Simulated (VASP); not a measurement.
Set up this calculation in VASP 6.6.1, as the native input.

```
Task                   : single point
Functional             : PBE
Dispersion             : D3(BJ)
Potentials or basis    : VASP PAW PBE potentials, release 64 (B, N)
Cutoff                 : 520 eV
k mesh                 : 9 × 9 × 1
Occupations            : gaussian, width 0.1 eV
Spin                   : no spin polarisation
Dipole correction      : yes
Further INCAR settings : ALGO = Normal; EDIFF = 1e-06; NBANDS = 11; NELMDL = -8
```

The structure of BN lies in POSCAR:

```
BN
1.0
    2.6304372260      0.0000000000      0.0000000000
   -1.3152186130      2.2780254608      0.0000000000
    0.0000000000      0.0000000000     28.0000000000
B N
1 1
Direct
    0.3333333333      0.6666666667      0.5055357143
    0.6666666667      0.3333333333      0.4944642857
```

These files were run (other wordings do the same):

INCAR

```
SYSTEM = BN
PREC = Accurate
ENCUT = 520
EDIFF = 1E-6
ISMEAR = 0
SIGMA = 0.1
LREAL = .FALSE.
LASPH = .TRUE.
NELM = 120
ALGO = Normal
ISIF = 2
LWAVE = .FALSE.
LCHARG = .FALSE.
LDIPOL = .TRUE.
IDIPOL = 3
DIPOL = 0.5 0.5 0.500
GGA = PE
IVDW = 12
NBANDS = 11
GGA_COMPAT = .FALSE.
NELMDL = -8
```

KPOINTS

```
regular mesh
0
G
  9 9 1
  0 0 0
```

Potentials or basis: VASP PAW PBE potentials, release 64 (B, N).

Launch:

```sh
$ cat potpaw_PBE.64/B/POTCAR potpaw_PBE.64/N/POTCAR > POTCAR
$ mpirun -np 1 vasp_std > vasp.out
```

It gave:

```
Largest force              : 4.431 eV/Å
Band gap on the k mesh     : 3.75 eV, indirect (least direct gap 3.82 eV)
Dispersion energy per atom : -0.070 eV
```

Wall time 25 s on 1 thread of Intel(R) Xeon(R) 6975P-C (Granite Rapids), with other jobs on the host, peak memory 0.27 GiB.
